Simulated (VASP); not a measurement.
# Al12H3C in VASP: a series of runs

The runs below take Al12H3C through single point, with PBE.

Program: VASP 6.6.1. These are calculated values, not measurements. Logs are shortened: lines on timing, memory, paths and dates and some standing lists are left out, and cuts for length are marked.

**1. The cell of the first run**

The cell holds a slab with vacuum, 16 atoms: a = 5.728 Å, b = 5.728 Å, c = 16.677 Å, α = 90.00°, β = 90.00°, γ = 60.00°.

**2. Single point, PBE**

The input, INCAR:

```
SYSTEM = Al12H3C
  PREC = Accurate
  ENCUT = 520
  EDIFF = 1E-6
  ISMEAR = -1
  SIGMA = 0.05
  LREAL = .FALSE.
  LASPH = .TRUE.
  NELM = 120
  ALGO = Normal
  ISIF = 2
  LWAVE = .FALSE.
  LCHARG = .FALSE.
  GGA = PE
  NBANDS = 36
  GGA_COMPAT = .FALSE.
  NELMDL = -8
```

The input, KPOINTS:

```
regular mesh
0
G
  3 3 1
  0 0 0
```

The input, POSCAR:

```
Al12H3C
1.0
    5.7275650000      0.0000000000      0.0000000000
    2.8637820000      4.9602170000      0.0000000000
    0.0000000000      0.0000000000     16.6765370000
Al C H
12 1 3
Direct
    0.1666666208      0.1666667003      0.0599644878
    0.6666667081      0.1666667003      0.0599644878
    0.1666666712      0.6666665995      0.0599644878
    0.6666667585      0.6666665995      0.0599644878
   -0.1686810669      0.3346615682      0.1986658861
    0.3327693362      0.3323150983      0.2021877204
   -0.1685422337      0.8345874787      0.2018483214
    0.3327881821      0.8349483500      0.2021276959
   -0.0051891717      0.0072674240      0.3374987865
    0.4983985345      0.0008705264      0.3620841665
   -0.0063277628      0.4994733093      0.3375144972
    0.5043665292      0.4977745933      0.3376382639
    0.4901703492      0.0069367933      0.4836634248
    0.6955858261     -0.0770708217      0.5074541555
    0.3668784378      0.2149611600      0.5053164815
    0.4033564579     -0.1135974495      0.5061077129
```

Potentials or basis: VASP PAW PBE potentials, release 64 (Al, C, H).

Started as:

```console
$ cat potpaw_PBE.64/Al/POTCAR potpaw_PBE.64/C/POTCAR potpaw_PBE.64/H/POTCAR > POTCAR
$ mpirun -np 1 vasp_std > vasp.out
```

OUTCAR:

```text
SYSTEM = Al12H3C
   PREC = Accurate
   ENCUT = 520
   EDIFF = 1E-6
   ISMEAR = -1
   LREAL = .FALSE.
   LASPH = .TRUE.
   NELM = 120
   ISIF = 2
   GGA = PE
   NELMDL = -8

 ion  position               nearest neighbor table
   1  0.167  0.167  0.060-   5 2.85   2 2.86   4 2.86   3 2.86   3 2.86   2 2.86   4 2.86   8 2.89
                             6 2.89
   2  0.667  0.167  0.060-   5 2.84   1 2.86   4 2.86   3 2.86   3 2.86   4 2.86   1 2.86   7 2.88
                             6 2.89
   3  0.167  0.667  0.060-   4 2.86   1 2.86   2 2.86   2 2.86   1 2.86   4 2.86   7 2.89   8 2.89
                             6 2.89
   4  0.667  0.667  0.060-   5 2.84   3 2.86   1 2.86   2 2.86   2 2.86   3 2.86   1 2.86   7 2.88
                             8 2.89
   5  0.831  0.335  0.199-  11 2.83   9 2.83  12 2.83   4 2.84   2 2.84   1 2.85   8 2.86   6 2.86
                             7 2.86   7 2.86   6 2.87   8 2.87
   6  0.333  0.332  0.202-  12 2.81  11 2.81   8 2.85   7 2.85   5 2.86   5 2.87   7 2.87   8 2.88
                             1 2.89   2 2.89   3 2.89  10 3.13
   7  0.831  0.835  0.202-  11 2.81   9 2.81   6 2.85   8 2.86   5 2.86   5 2.86   8 2.87   6 2.87
                             2 2.88   4 2.88   3 2.89  10 3.14
   8  0.333  0.835  0.202-  12 2.81   9 2.81   6 2.85   7 2.86   5 2.86   5 2.87   7 2.87   6 2.88
                             1 2.89   4 2.89   3 2.89  10 3.13
   9  0.995  0.007  0.337-  12 2.81   7 2.81   8 2.81  11 2.82   5 2.83  10 2.89  10 2.90  11 2.91
                            12 2.92
  10  0.498  0.001  0.362-  13 2.03  11 2.88   9 2.89  12 2.89  12 2.89   9 2.90  11 2.90   6 3.13
                             8 3.13   7 3.14
  11  0.994  0.499  0.338-  12 2.81   7 2.81   6 2.81   9 2.82   5 2.83  10 2.88  10 2.90   9 2.91
                            12 2.92
  12  0.504  0.498  0.338-  11 2.81   9 2.81   6 2.81   8 2.81   5 2.83  10 2.89  10 2.89   9 2.92
                            11 2.92
  13  0.490  0.007  0.484-  14 1.10  16 1.10  15 1.10  10 2.03
  14  0.696  0.923  0.507-  13 1.10
  15  0.367  0.215  0.505-  13 1.10
  16  0.403  0.886  0.506-  13 1.10

  LATTYP: Found a hexagonal cell.
 ALAT       =     5.7275649303
 C/A-ratio  =     2.9116277516

  Lattice vectors:

 A1 = (  -2.8637820000,  -4.9602170000,   0.0000000000)
 A2 = (   5.7275650000,   0.0000000000,   0.0000000000)
 A3 = (   0.0000000000,   0.0000000000,  16.6765370000)

Analysis of symmetry for initial positions (statically):
=====================================================================
 Subroutine PRICEL returns:
 Original cell was already a primitive cell.

 Routine SETGRP: Setting up the symmetry group for a
 hexagonal supercell.

 Subroutine GETGRP returns: Found  1 space group operations
 (whereof  1 operations were pure point group operations)
 out of a pool of 24 trial point group operations.

The static configuration has the point symmetry C_1 .

Analysis of symmetry for dynamics (positions and initial velocities):
=====================================================================
 Subroutine PRICEL returns:
 Original cell was already a primitive cell.

 Routine SETGRP: Setting up the symmetry group for a
 hexagonal supercell.

 Subroutine GETGRP returns: Found  1 space group operations
 (whereof  1 operations were pure point group operations)
 out of a pool of 24 trial point group operations.

The dynamic configuration has the point symmetry C_1 .

 Subroutine INISYM returns: Found  1 space group operations
 (whereof  1 operations are pure point group operations),
 and found     1 'primitive' translations

----------------------------------------------------------------------------------------

                                     Primitive cell

  volume of cell :     473.7798

  direct lattice vectors                    reciprocal lattice vectors
     5.727565000  0.000000000  0.000000000     0.174594265 -0.100802024  0.000000000
     2.863782000  4.960217000  0.000000000     0.000000000  0.201604083  0.000000000
     0.000000000  0.000000000 16.676537000     0.000000000  0.000000000  0.059964488

  length of vectors
     5.727565000  5.727564930 16.676537000     0.201604081  0.201604083  0.059964488

  position of ions in fractional coordinates (direct lattice)
     0.166666621  0.166666700  0.059964488
     0.666666708  0.166666700  0.059964488
     0.166666671  0.666666599  0.059964488
     0.666666758  0.666666599  0.059964488
     0.831318933  0.334661568  0.198665886
     0.332769336  0.332315098  0.202187720
[... 8 lines left out ...]
     0.366878438  0.214961160  0.505316482
     0.403356458  0.886402551  0.506107713

  ion indices of the primitive-cell ions
   primitive index   ion index
                 1           1
                 2           2
                 3           3
                 4           4
                 5           5
                 6           6
[... 8 lines left out ...]
                15          15
                16          16

----------------------------------------------------------------------------------------

 KPOINTS: regular mesh

Automatic generation of k-mesh.
 Grid dimensions read from file:
 generate k-points for:    3    3    1

 Generating k-lattice:

  Cartesian coordinates                     Fractional coordinates (reciprocal lattice)
     0.058198088 -0.033600675  0.000000000     0.333333333  0.000000000  0.000000000
     0.000000000  0.067201361  0.000000000     0.000000000  0.333333333  0.000000000
     0.000000000  0.000000000  0.059964488     0.000000000  0.000000000  1.000000000

  Length of vectors
     0.067201360  0.067201361  0.059964488

  Shift w.r.t. Gamma in fractional coordinates (k-lattice)
     0.000000000  0.000000000  0.000000000

 Subroutine IBZKPT returns following result:
 ===========================================

 Found      5 irreducible k-points:

 Following reciprocal coordinates:
            Coordinates               Weight
  0.000000  0.000000  0.000000      1.000000
  0.333333  0.000000  0.000000      2.000000
  0.333333  0.333333  0.000000      2.000000
  0.000000  0.333333  0.000000      2.000000
 -0.333333  0.333333  0.000000      2.000000
   k-points           NKPTS =      5   k-points in BZ     NKDIM =      5   number of bands    NBANDS=     36
   number of dos      NEDOS =    301   number of ions     NIONS =     16
   total plane-waves  NPLWV = 290304
   dimension x,y,z NGX =    48 NGY =   48 NGZ =  126
   dimension x,y,z NGXF=    96 NGYF=   96 NGZF=  252
   ions per type =              12   1   3
   NGX,Y,Z   is equivalent  to a cutoff of  13.93, 13.93, 12.56 a.u.
   NGXF,Y,Z  is equivalent  to a cutoff of  27.86, 27.86, 25.12 a.u.
 SYSTEM =  Al12H3C
   PREC   = accura    normal or accurate (medium, high low for compatibility)
   ISTART =      0    job   : 0-new  1-cont  2-samecut
   ICHARG =      2    charge: 1-file 2-atom 10-const
   ISPIN  =      1    spin polarized calculation?
   LNONCOLLINEAR =      F non collinear calculations
   LSORBIT =      F    spin-orbit coupling
   LASPH  =      T    aspherical Exc in radial PAW
   ENCUT  =  520.0 eV  38.22 Ry    6.18 a.u.  10.65 10.65 31.01*2*pi/ulx,y,z
   NELM   =    120;   NELMIN=  2; NELMDL= -8     # of ELM steps
   EDIFF  = 0.1E-05   stopping-criterion for ELM
   LREAL  =      F    real-space projection
   EDIFFG = 0.1E-04   stopping-criterion for IOM
   NSW    =      0    number of steps for IOM
   IBRION =     -1    ionic relax: 0-MD 1-quasi-New 2-CG
   NFREE  =      0    steps in history (QN), initial steepest desc. (CG)
   ISIF   =      2    stress and relaxation
   ISYM   =      2    0-nonsym 1-usesym 2-fastsym
   POTIM  = 0.5000    time-step for ionic-motion
   TEBEG  =    0.0;   TEEND  =   0.0 temperature during run
   PSTRESS=    0.0 pullay stress
   NELECT =      43.0000    total number of electrons
   NUPDOWN=      -1.0000    fix difference up-down
   EMIN   =  10.00;   EMAX   =-10.00  energy-range for DOS
   EFERMI =   0.00;   METHOD = LEGACY
   ISMEAR =    -1;   SIGMA  =   0.05  broadening in eV -4-tet -1-fermi 0-gaus
   EFERMI_NEDOS =   21; number of points for ismear=-14 and -15
   IALGO  =     38    algorithm
   IMIX   =      4    mixing-type and parameters
     AMIX     =   0.40;   BMIX     =  1.00
     AMIX_MAG =   1.60;   BMIX_MAG =  1.00
  volume/ion in A,a.u.               =      29.61       199.83
  Fermi-wavevector in a.u.,A,eV,Ry     =   0.735708  1.390286  7.364374  0.541266
  Thomas-Fermi vector in A             =   1.828970
   LORBIT       =      0    0 simple, 1 ext, 2 COOP (PROOUT), +10 PAW based schemes
   GGA     = PE    functional components
   LHFCALC =     F    Hartree Fock is set to
   AEXX    =    0.0000 exact exchange contribution
   IVDW    =     0    specifies the selected vdW correction
   LEPSILON=     F    determine dielectric tensor
   LRPA    =     F    only Hartree local field effects (RPA)
 non-spin polarized calculation
  energy-cutoff  :      520.00
  volume of cell :      473.78
 maximum number of plane-waves:     12795
 NGX is ok and might be reduce to    42

 number of electron      43.0000001 magnetization

 Free energy of the ion-electron system (eV)
  ---------------------------------------------------
  ext. energy  EPLUGINS =         0.00000000
  ---------------------------------------------------
  free energy    TOTEN  =       -62.02947981 eV

  energy without entropy =      -61.90622822  energy(sigma->0) =      -61.96785402

 E-fermi :   1.0760     XC(G=0):  -5.8348

 val. band max:        1.0737454388   @ k =   0.0000   0.3333   0.0000
 cond. band min:       1.1064048517   @ k =   0.0000   0.0000   0.0000
 fundamental gap:      0.0326594128
 Fermi energy:         1.0759796391

 k-point     1 :       0.0000    0.0000    0.0000
  band No.  band energies     occupation
      1     -11.2526      2.00000
      2      -9.1494      2.00000
      3      -7.4160      2.00000
      4      -4.9348      2.00000
      5      -4.2259      2.00000
      6      -4.2255      2.00000
[... 25 lines left out ...]
     32       3.9740      0.00000
     33       4.4009      0.00000
[... 112 lines left out ...]
      2      -7.2584      2.00000
      3      -7.1956      2.00000
      4      -7.0714      2.00000
      5      -5.5703      2.00000
      6      -5.4905      2.00000
[... 25 lines left out ...]
     32       4.7365      0.00000
     33       4.7429      0.00000
 [bands above 33 left out]

------------------------ aborting loop because EDIFF is reached ----------------------------------------

  FORCE on cell =-STRESS in cart. coord.  units (eV):
  Direction    XX          YY          ZZ          XY          YZ          ZX
  --------------------------------------------------------------------------------------
  -------------------------------------------------------------------------------------
  Total       -4.3969545     -4.5104601      0.0736742     -0.0588799     -0.0765352      0.0883440
  in kB      -14.8691445    -15.2529855      0.2491433     -0.1991137     -0.2588184      0.2987523
  external PRESSURE =      -9.9576622 kB  Pullay stress =       0.0000000 kB

 VOLUME and BASIS-vectors are now :
 -----------------------------------------------------------------------------
  energy-cutoff  :      520.00
  volume of cell :      473.78
      direct lattice vectors                 reciprocal lattice vectors
     5.727565000  0.000000000  0.000000000     0.174594265 -0.100802024  0.000000000
     2.863782000  4.960217000  0.000000000     0.000000000  0.201604083  0.000000000
     0.000000000  0.000000000 16.676537000     0.000000000  0.000000000  0.059964488

 POSITION                                       TOTAL-FORCE (eV/Angst)
 -----------------------------------------------------------------------------------
      1.43189      0.82670      1.00000        -0.057510      0.031800     -0.024329
      4.29567      0.82670      1.00000         0.048536      0.034839     -0.038148
      2.86378      3.30681      1.00000        -0.001644      0.001247      0.074056
      5.72757      3.30681      1.00000        -0.001676     -0.057988     -0.042110
      5.71983      1.65999      3.31306         0.000697     -0.000739      0.005267
      2.85764      1.64835      3.37179         0.000365      0.000356      0.005719
[... 8 lines left out ...]
      2.71692      1.06625      8.42693         0.004008      0.020915      0.006855
      4.84871      4.39675      8.44012        -0.018359     -0.013906      0.006856
 -----------------------------------------------------------------------------------
    total drift:                                0.000081      0.000049      0.000590

  FREE ENERGIE OF THE ION-ELECTRON SYSTEM (eV)
  ---------------------------------------------------
  free  energy   TOTEN  =       -62.0294798114 eV

  energy  without entropy=      -61.9062282247  energy(sigma->0) =      -61.96785402
```

It took 3.6 min on 1 thread of Intel Xeon (Emerald Rapids), shared host; peak memory 0.65 GiB.

Results:

```yaml
Free_energy: -62.0295 eV
Largest_force: 0.074 eV/Å
Band_gap_on_the_k_mesh: zero (an odd number of electrons rules out a gap without spin polarisation)
```

Forces on the atoms (eV/Å):
```
Al  -0.058  0.032 -0.024
Al   0.049  0.035 -0.038
Al  -0.002  0.001  0.074
Al  -0.002 -0.058 -0.042
Al   0.001 -0.001  0.005
Al   0.000  0.000  0.006
Al  -0.001  0.000  0.006
Al   0.000  0.000  0.006
Al   0.001 -0.001 -0.001
Al  -0.001  0.001  0.001
Al   0.001  0.001 -0.001
Al  -0.002  0.001 -0.001
C    0.004 -0.002 -0.012
H    0.023 -0.016  0.009
H    0.004  0.021  0.007
H   -0.018 -0.014  0.007
```

Caveat: the k points lie up to 0.42 Å⁻¹ apart, too coarse for converged energies and pressures of a metal; there is no dipole correction, which matters where the two faces differ.

**3. Single point, PBE**

The input, INCAR:

```
SYSTEM = Al12H3C
ALGO = Normal
EDIFF = 1E-6
ENCUT = 520
GGA = PE
GGA_COMPAT = .False.
ISIF = 2
ISMEAR = -1
LASPH = .True.
LCHARG = .True.
LELF = .True.
LREAL = .False.
LVHAR = .True.
LWAVE = .False.
NBANDS = 36
NELM = 120
NELMDL = -8
PREC = Accurate
SIGMA = 0.05
```

The input, KPOINTS:

```
k-points
0
Gamma
  3 3 1
  0 0 0
```

The input, POSCAR:

```
Al12H3C
1.0
    5.7275650000      0.0000000000      0.0000000000
    2.8637820000      4.9602170000      0.0000000000
    0.0000000000      0.0000000000     16.6765370000
Al C H
12 1 3
Direct
    0.1666666208      0.1666667003      0.0599644878
    0.6666667081      0.1666667003      0.0599644878
    0.1666666712      0.6666665995      0.0599644878
    0.6666667585      0.6666665995      0.0599644878
   -0.1664909886      0.3332233247      0.2053597818
    0.3342600522      0.3316526273      0.2055764935
   -0.1678994525      0.8338092870      0.2056537877
    0.3343064657      0.8339538371      0.2055613225
   -0.0000441768      0.0003024061      0.3473166521
    0.5004213592     -0.0003163168      0.3967663071
    0.0003650991      0.4991493316      0.3473424968
    0.5010057121      0.4996037472      0.3472692802
    0.5002526899     -0.0002314415      0.5169875496
    0.5937158600      0.1133563310      0.5402270867
    0.2933501132      0.0931447152      0.5402907090
    0.6139901671     -0.2072076685      0.5402481342
```

Potentials or basis: VASP PAW PBE potentials, release 64 (Al, C, H).

Started as:

```console
$ cat potpaw_PBE.64/Al/POTCAR potpaw_PBE.64/C/POTCAR potpaw_PBE.64/H/POTCAR > POTCAR
$ mpirun -np 1 vasp_std > vasp.out
```

Wall time 6.7 min (1 thread of Intel Xeon 8481C, shared host); peak memory 0.65 GiB.

Results (log left out):

```yaml
Free_energy: -62.0990 eV
Largest_force: 0.054 eV/Å
Band_gap_on_the_k_mesh: zero (an odd number of electrons rules out a gap without spin polarisation)
```

Forces on the atoms (eV/Å):
```
Al   0.045 -0.026 -0.016
Al  -0.044 -0.026 -0.015
Al   0.000  0.000  0.054
Al   0.000  0.051 -0.016
Al  -0.001 -0.002  0.001
Al   0.002  0.000 -0.003
Al   0.001  0.002 -0.005
Al  -0.002  0.000 -0.003
Al  -0.002 -0.001  0.002
Al  -0.001  0.000  0.019
Al   0.001  0.002  0.002
Al  -0.001  0.001  0.004
C    0.011  0.000 -0.037
H    0.015  0.012  0.003
H   -0.024  0.010  0.005
H    0.000 -0.023  0.005
```

Levels at points of the mesh, in eV from the Fermi level:
```
           k point  band 16  band 17  band 18  band 19  band 20  band 21  band 22  band 23  band 24  band 25
(0.00, 0.00, 0.00)    -2.75    -2.32    -2.32    -2.32    -1.71    -0.40    -0.40    -0.23    -0.23    -0.22
```

Caveat: the k points lie up to 0.42 Å⁻¹ apart, too coarse for converged energies and pressures of a metal; there is no dipole correction, which matters where the two faces differ.

The gap in the log of VASP goes by the Fermi energy; the results here count the filled bands.